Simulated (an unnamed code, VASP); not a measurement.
# One calculation of P, two programs

```xyz
4
Lattice="1.6480 -5.3069 0.0000 1.6480 5.3069 0.0000 0.0000 0.0000 4.4421" Properties=species:S:1:pos:R:3 pbc="T T T"
P     1.6480   -4.2489    0.3759
P     1.6480   -1.0580    2.5969
P     1.6480    4.2489    4.0662
P     1.6480    1.0580    1.8452
```

Alike in both runs: functional r2SCAN; dispersion D3(BJ); k mesh 12 × 12 × 8; occupations gaussian, width 0.01 eV; no spin polarisation.

The unnamed code relaxed the structure, and its values are those at the end. VASP's run is a single point on that final structure, the one shown.

```csv
,VASP,unnamed code
version,VASP 6.6.1,unnamed code
potentials or method,"VASP PAW PBE potentials, release 64 (P)","scalar-relativistic, plane waves, PAW"
plane-wave cutoff (eV),520,500
valence electrons in the cell,20,20
```

VASP gave:

| Quantity | Value |
| --- | --- |
| gap on the k mesh at the Fermi level (eV) | 0.03 |
| least direct gap on the mesh (eV) | 0.03 |
| pressure (GPa) | -0.7 |
| rms of the force components (eV/Å) | 0.059 |

Task: What did the unnamed code give for the same quantities?

Result: gap on the k mesh at the Fermi level (eV): 0.05; least direct gap on the mesh (eV): 0.05; pressure (GPa): 0.0; rms of the force components (eV/Å): 0.001.

VASP's potentials were made for PBE, not for r2SCAN. The unnamed code's warnings: dispersion damping borrowed.

Run times:

- unnamed code: 216 s of wall time on 2 threads of an Intel Xeon at 2.5 GHz (Skylake/Cascade Lake), started by `dft run input.yaml --threads 2 --pin off --max-ram 5120MiB --backend cpu --events-out ev --progress --plain --runs-dir out`.

Each run was timed once on a shared host, so it is rough. The unnamed code's time covers its whole relaxation, of 6 steps. The unnamed code was a development build. These times show the scale of the cost.
